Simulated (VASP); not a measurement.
# Be2SO3 (P6/mmm) in VASP: single point with PBE

Aim: the single point of Be2SO3 with PBE.

All numbers are computed with VASP 6.6.1; they aren't measurements. Logs are shortened: lines on timing, memory, paths and dates and some standing lists are left out, and cuts for length are marked.

### 1 The cell of the first run

The structure is hexagonal, space group P6/mmm (No. 191). The conventional cell has a = 5.147 Å, b = 5.147 Å, c = 3.182 Å, α = 90.00°, β = 90.00°, γ = 120.00°. Be (site symmetry -6m2) has 3 O at 1.49 Å within 2.0 Å. Within 3.4 Å of S (site symmetry 6/mmm) lie 6 O at 2.57 Å and 6 Be at 2.97 Å and 2 S at 3.18 Å. O (site symmetry mmm) has 2 Be at 1.49 Å within 2.0 Å.

The cell was generated, and may not be a known phase.

### 2 Single point, PBE, collinear spin

File INCAR:

```
  ALGO = Normal
  EDIFF = 1E-6
  ENCUT = 520
  GGA = PE
  ISIF = 2
  ISMEAR = 0
  ISPIN = 2
  LASPH = True
  LCHARG = False
  LORBIT = 11
  LREAL = False
  LWAVE = False
  MAGMOM = 0 0 0.39 0 0 0
  NBANDS = 27
  NELM = 150
  PREC = Accurate
  SIGMA = 0.1
```

File KPOINTS:

```
k-points
0
Gamma
  12 12 12
```

File POSCAR:

```
Be2SO3
1.0
    5.1472377153      0.0000000000      0.0000000000
   -2.5736188577      4.4576386207      0.0000000000
    0.0000000000      0.0000000000      3.1819858104
Be S O
2 1 3
Direct
    0.3333333333      0.6666666667      0.5000000000
    0.6666666667      0.3333333333      0.5000000000
    0.0000000000      0.0000000000      0.5000000000
    0.5000000000      0.0000000000      0.5000000000
    0.0000000000      0.5000000000      0.5000000000
    0.5000000000      0.5000000000      0.5000000000
```

Potentials or basis: VASP PAW PBE potentials, release 64 (Be, S, O).

Started as:

```bash
$ cat potpaw_PBE.64/Be/POTCAR potpaw_PBE.64/S/POTCAR potpaw_PBE.64/O/POTCAR > POTCAR
$ mpirun -np 1 vasp_std > vasp.out
```

OUTCAR:

```text
EDIFF = 1E-6
   ENCUT = 520
   GGA = PE
   ISIF = 2
   ISMEAR = 0
   ISPIN = 2
   LASPH = True
   LORBIT = 11
   LREAL = False
   NELM = 150
   PREC = Accurate

 ion  position               nearest neighbor table
   1  0.333  0.667  0.500-   4 1.49   5 1.49   6 1.49
   2  0.667  0.333  0.500-   4 1.49   5 1.49   6 1.49
   3  0.000  0.000  0.500-
   4  0.500  0.000  0.500-   1 1.49   2 1.49
   5  0.000  0.500  0.500-   1 1.49   2 1.49
   6  0.500  0.500  0.500-   1 1.49   2 1.49

  LATTYP: Found a hexagonal cell.
 ALAT       =     5.1472377153
 C/A-ratio  =     0.6181929000

  Lattice vectors:

 A1 = (   5.1472377153,   0.0000000000,   0.0000000000)
 A2 = (  -2.5736188577,   4.4576386207,   0.0000000000)
 A3 = (   0.0000000000,   0.0000000000,   3.1819858104)

Analysis of symmetry for initial positions (statically):
=====================================================================
 Subroutine PRICEL returns:
 Original cell was already a primitive cell.

 Routine SETGRP: Setting up the symmetry group for a
 hexagonal supercell.

 Subroutine GETGRP returns: Found 24 space group operations
 (whereof 24 operations were pure point group operations)
 out of a pool of 24 trial point group operations.

The static configuration has the point symmetry D_6h.

Analysis of symmetry for dynamics (positions and initial velocities):
=====================================================================
 Subroutine PRICEL returns:
 Original cell was already a primitive cell.

 Routine SETGRP: Setting up the symmetry group for a
 hexagonal supercell.

 Subroutine GETGRP returns: Found 24 space group operations
 (whereof 24 operations were pure point group operations)
 out of a pool of 24 trial point group operations.

The dynamic configuration has the point symmetry D_6h.

Analysis of structural, dynamic, and magnetic symmetry:
=====================================================================
 Subroutine PRICEL returns:
 Original cell was already a primitive cell.

 Routine SETGRP: Setting up the symmetry group for a
 hexagonal supercell.

 Subroutine GETGRP returns: Found 24 space group operations
 (whereof 24 operations were pure point group operations)
 out of a pool of 24 trial point group operations.

The overall configuration has the point symmetry D_6h.

 Subroutine INISYM returns: Found 24 space group operations
 (whereof 24 operations are pure point group operations),
 and found     1 'primitive' translations

[... 138 lines left out ...]
 NGX is ok and might be reduce to    40

 number of electron      27.9999987 magnetization       0.0312679

 Free energy of the ion-electron system (eV)
  ---------------------------------------------------
  ext. energy  EPLUGINS =         0.00000000
  ---------------------------------------------------
  free energy    TOTEN  =       -33.53307596 eV

  energy without entropy =      -33.51938183  energy(sigma->0) =      -33.52622890

 E-fermi :   1.1200     XC(G=0):  -9.2985

 val. band max:        1.1195734105   @ k =   0.4167   0.1667   0.4167
 cond. band min:       1.1201829486   @ k =   0.3333   0.3333   0.1667
 fundamental gap:      0.0006095381
 Fermi energy:         1.1200434704

 spin component 1

 k-point     1 :       0.0000    0.0000    0.0000
  band No.  band energies     occupation
      1     -16.7965      1.00000
      2     -15.7389      1.00000
      3     -15.7389      1.00000
      4     -10.7213      1.00000
      5      -4.5531      1.00000
      6      -4.5531      1.00000
[... 685 lines left out ...]
     25      15.4486      0.00000
     26      16.1765      0.00000

 [... further k-points ...]

 spin component 2

 k-point     1 :       0.0000    0.0000    0.0000
  band No.  band energies     occupation
      1     -16.7941      1.00000
      2     -15.7372      1.00000
      3     -15.7372      1.00000
      4     -10.6927      1.00000
      5      -4.5481      1.00000
      6      -4.5481      1.00000
[... 685 lines left out ...]
     25      15.4530      0.00000
     26      16.1960      0.00000

 [... further k-points ...]

 [bands above 26 left out]

------------------------ aborting loop because EDIFF is reached ----------------------------------------

  FORCE on cell =-STRESS in cart. coord.  units (eV):
  Direction    XX          YY          ZZ          XY          YZ          ZX
  --------------------------------------------------------------------------------------
  -------------------------------------------------------------------------------------
  Total       -0.0806015     -0.0806015     -0.0715293      0.0000000     -0.0000000      0.0000000
  in kB       -1.7687911     -1.7687911     -1.5697028      0.0000000     -0.0000000      0.0000000
  external PRESSURE =      -1.7024283 kB  Pullay stress =       0.0000000 kB

 VOLUME and BASIS-vectors are now :
 -----------------------------------------------------------------------------
  energy-cutoff  :      520.00
  volume of cell :       73.01
      direct lattice vectors                 reciprocal lattice vectors
     5.147237715  0.000000000  0.000000000     0.194278962  0.112167011  0.000000000
    -2.573618858  4.457638621  0.000000000     0.000000000  0.224334022  0.000000000
     0.000000000  0.000000000  3.181985810     0.000000000  0.000000000  0.314269158

 POSITION                                       TOTAL-FORCE (eV/Angst)
 -----------------------------------------------------------------------------------
     -0.00000      2.97176      1.59099        -0.000000      0.000000      0.000000
      2.57362      1.48588      1.59099         0.000000     -0.000000      0.000000
      0.00000      0.00000      1.59099        -0.000000      0.000000      0.000000
      2.57362      0.00000      1.59099        -0.000000      0.000000      0.000000
     -1.28681      2.22882      1.59099        -0.000000      0.000000      0.000000
      1.28681      2.22882      1.59099        -0.000000      0.000000      0.000000
 -----------------------------------------------------------------------------------
    total drift:                               -0.000000      0.000000     -0.000000

  FREE ENERGIE OF THE ION-ELECTRON SYSTEM (eV)
  ---------------------------------------------------
  free  energy   TOTEN  =       -33.5330759648 eV

  energy  without entropy=      -33.5193818255  energy(sigma->0) =      -33.52622890

 total charge

# of ion       s       p       d       tot
------------------------------------------
    1        0.530   1.052   0.000   1.582
    2        0.530   1.052   0.000   1.582
    3        1.452   1.866   0.000   3.318
    4        1.575   3.497   0.000   5.072
    5        1.575   3.497   0.000   5.072
    6        1.575   3.497   0.000   5.072
--------------------------------------------------
tot          7.237  14.460   0.000  21.697

 magnetization (x)

# of ion       s       p       d       tot
------------------------------------------
    1       -0.000   0.000   0.000   0.000
    2       -0.000   0.000   0.000   0.000
    3        0.001   0.017   0.000   0.017
    4        0.000   0.001   0.000   0.001
    5        0.000   0.001   0.000   0.001
    6        0.000   0.001   0.000   0.001
--------------------------------------------------
tot          0.001   0.020   0.000   0.020
```

OSZICAR:

```text
N       E                     dE             d eps       ncg     rms          rms(c)
DAV:   1     0.122338737361E+03    0.12234E+03   -0.13560E+04 14396   0.921E+02
DAV:   2    -0.335672827526E+02   -0.15591E+03   -0.14825E+03 17578   0.226E+02
DAV:   3    -0.421504544713E+02   -0.85832E+01   -0.85150E+01 19350   0.532E+01
DAV:   4    -0.422220657298E+02   -0.71611E-01   -0.71560E-01 17649   0.561E+00
DAV:   5    -0.422227761243E+02   -0.71039E-03   -0.71026E-03 18839   0.556E-01    0.159E+01
DAV:   6    -0.346489278512E+02    0.75738E+01   -0.51590E+01 17887   0.286E+01    0.107E+01
DAV:   7    -0.339268020057E+02    0.72213E+00   -0.13234E+01 18187   0.115E+01    0.442E+00
DAV:   8    -0.335648713098E+02    0.36193E+00   -0.12728E+00 18557   0.416E+00    0.248E+00
DAV:   9    -0.335888318509E+02   -0.23961E-01   -0.72420E-01 18644   0.324E+00    0.160E+00
DAV:  10    -0.335460894531E+02    0.42742E-01   -0.11268E-01 18085   0.114E+00    0.775E-01
DAV:  11    -0.335345124301E+02    0.11577E-01   -0.30079E-02 18634   0.499E-01    0.271E-01
DAV:  12    -0.335329272275E+02    0.15852E-02   -0.15612E-02 18319   0.383E-01    0.138E-01
DAV:  13    -0.335330381199E+02   -0.11089E-03   -0.56286E-04 16680   0.117E-01    0.130E-01
DAV:  14    -0.335330580705E+02   -0.19951E-04   -0.57862E-04 17046   0.867E-02    0.463E-02
DAV:  15    -0.335330763797E+02   -0.18309E-04   -0.80108E-05 16864   0.356E-02    0.554E-02
DAV:  16    -0.335330759648E+02    0.41492E-06   -0.71489E-06 18830   0.118E-02
   1 F= -.33533076E+02 E0= -.33526229E+02  d E =-.136941E-01  mag=     0.0289
```

It took 11 min on 1 thread of Intel Xeon (Emerald Rapids), shared host; peak memory 0.48 GiB.

Results:

- Free energy: -33.5331 eV
- Pressure: -0.2 GPa
- Band gap on the k mesh: zero (filled and empty bands overlap)
- Net moment: 0.03 μB per cell
- Valence electrons inside the program's atomic spheres: Be 1.58; S 3.32; O 5.07

Caveat: this functional lacks dispersion, which binds layers or chains, so the pressure and a relaxed spacing across them are unreliable.
